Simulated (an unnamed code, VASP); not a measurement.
## KI in VASP and in the unnamed code

```
K I
1.0
     0.00000    3.59109    3.59109
     3.59109    0.00000    3.59109
     3.59109    3.59109    0.00000
K I
1 1
Cartesian
  0.0000 0.0000 0.0000
  3.5911 3.5911 3.5911
```

Alike in both runs: functional PBE; k mesh 8 × 8 × 8; occupations gaussian, width 0.02 eV; no spin polarisation.

The unnamed code relaxed the structure, and its values are those at the end. VASP's run is a single point on that final structure, the one shown.

|  | VASP | unnamed code |
| --- | --- | --- |
| version | VASP 6.6.1 | unnamed code |
| potentials or method | VASP PAW PBE potentials, release 64 (K_sv, I) | scalar-relativistic, plane waves, PAW |
| plane-wave cutoff (eV) | 500 | 420 |
| valence electrons in the cell | 16 | 26 |

|  | VASP | unnamed code | unnamed code less VASP |
| --- | --- | --- | --- |
| gap on the k mesh at the Fermi level (eV) | 3.85 | 3.86 | +0.004 |
| least direct gap on the mesh (eV) | 3.85 | 3.86 | +0.004 |
| pressure (GPa) | 0.0 | 0.0 | -0.03 |

With one functional, cell and mesh, what is left measures potentials, basis and numerics. VASP's potentials hold 16 valence electrons a cell and the unnamed code's 26, so a difference there can come from the potentials and not from the codes.

Spin-orbit coupling is off throughout.

Time and hardware:

|  | VASP | unnamed code |
| --- | --- | --- |
| wall time | not given | 16 s |
| run on | 1 core | 1 thread |
| processor | Intel Xeon 8259CL | Arm Neoverse V2 |
| launch command | `mpirun -np 1 vasp_std > vasp.out` | `dft run input.yaml --threads 1 --pin off --max-ram 3072MiB --backend cpu --events-out ev --progress --plain --runs-dir out` |

Each run was timed once on a shared host, so it is rough. The unnamed code's time covers its whole relaxation, of 5 steps. The unnamed code was a development build.
